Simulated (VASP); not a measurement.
# ZnOs2 (P6_3/mmc) in VASP: a series of runs

Runs on ZnOs2. Level: PBE. Tasks: single point.

Program: VASP 6.6.1. These are calculated values, not measurements. Logs are shortened: lines on timing, memory, paths and dates and some standing lists are left out, and cuts for length are marked.

## (1) The cell of the first run

The structure is hexagonal, space group P6_3/mmc (No. 194). Conventional cell: a = 2.768 Å, b = 2.768 Å, c = 13.003 Å, α = 90.00°, β = 90.00°, γ = 120.00°. Within 3.6 Å of Zn (site symmetry -6m2) lie 6 Os at 2.74 Å and 6 Zn at 2.77 Å. Os (site symmetry 3m) has 9 Os at 2.60 to 2.77 Å and 3 Zn at 2.74 Å within 3.4 Å.

## (2) Single point, PBE

File INCAR:

```
  PREC = Accurate
  ENCUT = 520
  EDIFF = 1E-7
  ISMEAR = 0
  SIGMA = 0.1
  LREAL = F
  LASPH = T
  NELM = 100
  ALGO = Fast
  ISIF = 2
  LWAVE = F
  LCHARG = F
  GGA = PE
  NBANDS = 37
```

File KPOINTS:

```
regular mesh
0
Gamma
  6 6 2
```

File POSCAR:

```
ZnOs2
1.0
    2.7683237056      0.0000000000      0.0000000000
   -1.3841618528      2.3974386550      0.0000000000
    0.0000000000      0.0000000000     13.0027728388
Zn Os
2 4
Direct
    0.3333333333      0.6666666667      0.2500000000
    0.6666666667      0.3333333333      0.7500000000
    0.3333333333      0.6666666667      0.5787801830
    0.6666666667      0.3333333333      0.0787801830
    0.3333333333      0.6666666667      0.9212198170
    0.6666666667      0.3333333333      0.4212198170
```

Potentials or basis: VASP PAW PBE potentials, release 64 (Zn, Os).

The run is started by

```bash
> cat potpaw_PBE.64/Zn/POTCAR potpaw_PBE.64/Os/POTCAR > POTCAR
> mpirun -np 1 vasp_std > vasp.out
```

OUTCAR:

```text
PREC = Accurate
   ENCUT = 520
   EDIFF = 1E-7
   ISMEAR = 0
   LREAL = F
   LASPH = T
   NELM = 100
   ISIF = 2
   GGA = PE

 ion  position               nearest neighbor table
   1  0.333  0.667  0.250-   4 2.74   6 2.74   4 2.74   6 2.74   4 2.74   6 2.74
   2  0.667  0.333  0.750-   3 2.74   5 2.74   3 2.74   5 2.74   3 2.74   5 2.74
   3  0.333  0.667  0.579-   6 2.60   6 2.60   6 2.60   2 2.74   2 2.74   2 2.74
   4  0.667  0.333  0.079-   5 2.60   5 2.60   5 2.60   1 2.74   1 2.74   1 2.74
   5  0.333  0.667  0.921-   4 2.60   4 2.60   4 2.60   2 2.74   2 2.74   2 2.74
   6  0.667  0.333  0.421-   3 2.60   3 2.60   3 2.60   1 2.74   1 2.74   1 2.74

  LATTYP: Found a hexagonal cell.
 ALAT       =     2.7683237056
 C/A-ratio  =     4.6969842481

  Lattice vectors:

 A1 = (   2.7683237056,   0.0000000000,   0.0000000000)
 A2 = (  -1.3841618528,   2.3974386550,   0.0000000000)
 A3 = (   0.0000000000,   0.0000000000,  13.0027728388)

Analysis of symmetry for initial positions (statically):
=====================================================================
 Subroutine PRICEL returns:
 Original cell was already a primitive cell.

 Routine SETGRP: Setting up the symmetry group for a
 hexagonal supercell.

 Subroutine GETGRP returns: Found 24 space group operations
 (whereof 12 operations were pure point group operations)
 out of a pool of 24 trial point group operations.

The static configuration has the point symmetry D_3d.
 The point group associated with its full space group is D_6h.

Analysis of symmetry for dynamics (positions and initial velocities):
=====================================================================
 Subroutine PRICEL returns:
 Original cell was already a primitive cell.

 Routine SETGRP: Setting up the symmetry group for a
 hexagonal supercell.

 Subroutine GETGRP returns: Found 24 space group operations
 (whereof 12 operations were pure point group operations)
 out of a pool of 24 trial point group operations.

The dynamic configuration has the point symmetry D_3d.
 The point group associated with its full space group is D_6h.

 Subroutine INISYM returns: Found 24 space group operations
 (whereof 12 operations are pure point group operations),
 and found     1 'primitive' translations

----------------------------------------------------------------------------------------

                                     Primitive cell

  volume of cell :      86.2979
[... 89 lines left out ...]
   NSW    =      0    number of steps for IOM
   IBRION =     -1    ionic relax: 0-MD 1-quasi-New 2-CG
   NFREE  =      0    steps in history (QN), initial steepest desc. (CG)
   ISIF   =      2    stress and relaxation
   ISYM   =      2    0-nonsym 1-usesym 2-fastsym
   POTIM  = 0.5000    time-step for ionic-motion
   TEBEG  =    0.0;   TEEND  =   0.0 temperature during run
   PSTRESS=    0.0 pullay stress
   NELECT =      56.0000    total number of electrons
   NUPDOWN=      -1.0000    fix difference up-down
   EMIN   =  10.00;   EMAX   =-10.00  energy-range for DOS
   EFERMI =   0.00;   METHOD = LEGACY
   ISMEAR =     0;   SIGMA  =   0.10  broadening in eV -4-tet -1-fermi 0-gaus
   EFERMI_NEDOS =   21; number of points for ismear=-14 and -15
   IALGO  =     68    algorithm
   IMIX   =      4    mixing-type and parameters
     AMIX     =   0.40;   BMIX     =  1.00
     AMIX_MAG =   1.60;   BMIX_MAG =  1.00
  volume/ion in A,a.u.               =      14.38        97.06
  Fermi-wavevector in a.u.,A,eV,Ry     =   1.417329  2.678364 27.331682  2.008822
  Thomas-Fermi vector in A             =   2.538571
   LORBIT       =      0    0 simple, 1 ext, 2 COOP (PROOUT), +10 PAW based schemes
   GGA     = PE    functional components
   LHFCALC =     F    Hartree Fock is set to
   AEXX    =    0.0000 exact exchange contribution
   IVDW    =     0    specifies the selected vdW correction
   LEPSILON=     F    determine dielectric tensor
   LRPA    =     F    only Hartree local field effects (RPA)
 non-spin polarized calculation
 RMM-DIIS sequential band-by-band and
 Gauss-broadening in eV      SIGMA  =   0.10
  energy-cutoff  :      520.00
  volume of cell :       86.30
 maximum number of plane-waves:      2344
 NGX is ok and might be reduce to    24

 number of electron      56.0000015 magnetization

 Free energy of the ion-electron system (eV)
  ---------------------------------------------------
  ext. energy  EPLUGINS =         0.00000000
  ---------------------------------------------------
  free energy    TOTEN  =       -46.39873746 eV

  energy without entropy =      -46.37114260  energy(sigma->0) =      -46.38494003

 E-fermi :   7.0340     XC(G=0): -13.2210

 val. band max:        7.0060747803   @ k =   0.1667  -0.0000   0.0000
 cond. band min:       7.0440855433   @ k =   0.3333   0.0000   0.5000
 fundamental gap:      0.0380107630
 Fermi energy:         7.0340437834

 k-point     1 :       0.0000    0.0000    0.0000
  band No.  band energies     occupation
      1      -3.5467      2.00000
      2      -2.5783      2.00000
      3      -2.2646      2.00000
      4      -0.9663      2.00000
      5      -0.8722      2.00000
      6      -0.6194      2.00000
[... 549 lines left out ...]
     36      10.4597      0.00000
     37      13.3451      0.00000

------------------------ aborting loop because EDIFF is reached ----------------------------------------

  FORCE on cell =-STRESS in cart. coord.  units (eV):
  Direction    XX          YY          ZZ          XY          YZ          ZX
  --------------------------------------------------------------------------------------
  -------------------------------------------------------------------------------------
  Total        0.1024288      0.1024288      0.2602793     -0.0000000      0.0000000      0.0000000
  in kB        1.9016569      1.9016569      4.8322547     -0.0000000      0.0000000      0.0000000
  external PRESSURE =       2.8785228 kB  Pullay stress =       0.0000000 kB

 VOLUME and BASIS-vectors are now :
 -----------------------------------------------------------------------------
  energy-cutoff  :      520.00
  volume of cell :       86.30
      direct lattice vectors                 reciprocal lattice vectors
     2.768323706  0.000000000  0.000000000     0.361229432  0.208555910  0.000000000
    -1.384161853  2.397438655  0.000000000     0.000000000  0.417111820  0.000000000
     0.000000000  0.000000000 13.002772839     0.000000000  0.000000000  0.076906673

 POSITION                                       TOTAL-FORCE (eV/Angst)
 -----------------------------------------------------------------------------------
     -0.00000      1.59829      3.25069        -0.000000     -0.000000      0.000000
      1.38416      0.79915      9.75208         0.000000      0.000000      0.000000
     -0.00000      1.59829      7.52575        -0.000000      0.000000     -0.067643
      1.38416      0.79915      1.02436         0.000000      0.000000     -0.067643
     -0.00000      1.59829     11.97841        -0.000000     -0.000000      0.067643
      1.38416      0.79915      5.47703         0.000000     -0.000000      0.067643
 -----------------------------------------------------------------------------------
    total drift:                               -0.000000      0.000000     -0.000000

  FREE ENERGIE OF THE ION-ELECTRON SYSTEM (eV)
  ---------------------------------------------------
  free  energy   TOTEN  =       -46.3987374581 eV

  energy  without entropy=      -46.3711425994  energy(sigma->0) =      -46.38494003
```

Wall time 62 s (1 thread of Intel Xeon Platinum 8488C (Sapphire Rapids), shared host); peak memory 0.24 GiB.

What came out:

* Free energy: -46.3987 eV
* Pressure: 0.3 GPa
* Largest force: 0.068 eV/Å
* Band gap on the k mesh: zero (bands 28 and 29 overlap by 2.05 eV)

Forces in eV/Å, atoms in the order of the input:
```
Zn   0.000  0.000  0.000
Zn   0.000  0.000  0.000
Os   0.000  0.000 -0.068
Os   0.000  0.000 -0.068
Os   0.000  0.000  0.068
Os   0.000  0.000  0.068
```

Levels at points of the mesh, in eV from the Fermi level:
```tsv
k point	band 24	band 25	band 26	band 27	band 28	band 29	band 30	band 31	band 32	band 33
(0.00, 0.00, 0.00)	-2.73	-2.73	-2.73	-2.09	-0.67	-0.35	-0.35	-0.27	-0.27	1.40
(0.50, 0.00, 0.00)	-1.22	-0.77	-0.61	0.75	1.08	1.10	2.01	2.01	2.45	2.46
(0.00, 0.00, 0.50)	-2.73	-2.73	-2.73	-1.52	-1.52	-0.31	-0.31	-0.31	-0.31	1.40
(0.50, 0.00, 0.50)	-1.92	-0.35	-0.35	0.92	0.92	1.75	1.75	2.01	2.01	2.45
```

Caveat: the k points lie up to 0.44 Å⁻¹ apart, too coarse for converged energies and pressures of a metal; spin-orbit coupling is left out, which moves the levels of the heavy elements.

## (3) Single point, PBE

File INCAR:

```
PREC = Accurate
ENCUT = 520
EDIFF = 1E-7
ISMEAR = 0
SIGMA = 0.1
LREAL = False
LASPH = True
NELM = 100
ALGO = Fast
ISIF = 2
LWAVE = False
LCHARG = True
GGA = PE
LELF = True
LVHAR = True
NBANDS = 37
```

File KPOINTS:

```
Automatic mesh
0
Gamma
  18 18 4
```

File POSCAR:

```
ZnOs2
1.0
    2.7596212539      0.0000000000      0.0000000000
   -1.3798106269      2.3899021107      0.0000000000
    0.0000000000      0.0000000000     13.0629501438
Zn Os
2 4
Direct
    0.3333333333      0.6666666667      0.2500000000
    0.6666666667      0.3333333333      0.7500000000
    0.3333333333      0.6666666667      0.5789576820
    0.6666666667      0.3333333333      0.0789576820
    0.3333333333      0.6666666667      0.9210423180
    0.6666666667      0.3333333333      0.4210423180
```

Potentials or basis: VASP PAW PBE potentials, release 64 (Zn, Os).

The run is started by

```bash
> cat potpaw_PBE.64/Zn/POTCAR potpaw_PBE.64/Os/POTCAR > POTCAR
> mpirun -np 1 vasp_std > vasp.out
```

Wall time 7.5 min (1 thread of Intel Xeon Platinum 8488C (Sapphire Rapids), shared host); peak memory 0.44 GiB.

The run converged. Its results:

```
Free energy            : -46.5106 eV
Pressure               : 0.1 GPa
Largest force          : 0.041 eV/Å
Band gap on the k mesh : zero (bands 28 and 29 overlap by 2.34 eV)
```

Forces on the atoms (eV/Å):
```
Zn   0.000  0.000  0.000
Zn   0.000  0.000  0.000
Os   0.000  0.000 -0.041
Os   0.000  0.000 -0.041
Os   0.000  0.000  0.041
Os   0.000  0.000  0.041
```

Levels at points of the mesh, in eV from the Fermi level:
```
           k point  band 25  band 26  band 27  band 28  band 29  band 30
(0.00, 0.00, 0.00)    -2.68    -2.68    -2.17    -0.74    -0.31    -0.31
(0.50, 0.00, 0.00)    -0.74    -0.62     0.78     1.09     1.11     2.09
(0.00, 0.00, 0.50)    -2.68    -2.68    -1.59    -1.59    -0.28    -0.28
(0.50, 0.00, 0.50)    -0.32    -0.32     0.93     0.93     1.75     1.75
```

Caveat: spin-orbit coupling is left out, which moves the levels of the heavy elements.

The gap in the log of VASP goes by the Fermi energy; the results here count the filled bands.